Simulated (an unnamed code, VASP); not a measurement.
## Te: VASP beside the unnamed code

```
Te
1.0
     4.31911    0.00000    0.00000
    -2.15955    3.74046    0.00000
     0.00000    0.00000    5.94992
Te
3
Cartesian
  3.0922 0.0000 1.9833
  -1.5461 2.6779 3.9666
  0.6134 1.0625 0.0000
```

Alike in both runs: functional PBEsol; k mesh 12 × 12 × 8; occupations gaussian, width 0.1 eV; no spin polarisation.

The unnamed code relaxed the structure, and its values are those at the end. VASP's run is a single point on that final structure, the one shown.

```csv
,VASP,unnamed code
version,VASP 6.6.1,unnamed code
potentials or method,"VASP PAW PBE potentials, release 64 (Te)","scalar-relativistic, plane waves, PAW"
plane-wave cutoff (eV),520,420
valence electrons in the cell,18,48
```

|  | VASP | unnamed code | unnamed code less VASP |
| --- | --- | --- | --- |
| gap on the k mesh at the Fermi level (eV) | none | none | - |
| pressure (GPa) | 0.1 | 0.0 | -0.07 |
| rms of the force components (eV/Å) | 0.010 | 0.001 | -0.0097 |

VASP's potentials were made for PBE, not for PBEsol. A gap of «none» marks a metal or a gap that the smearing closes. VASP's potentials hold 18 valence electrons a cell and the unnamed code's 48, so a difference there can come from the potentials and not from the codes.

Neither program's run includes spin-orbit coupling.
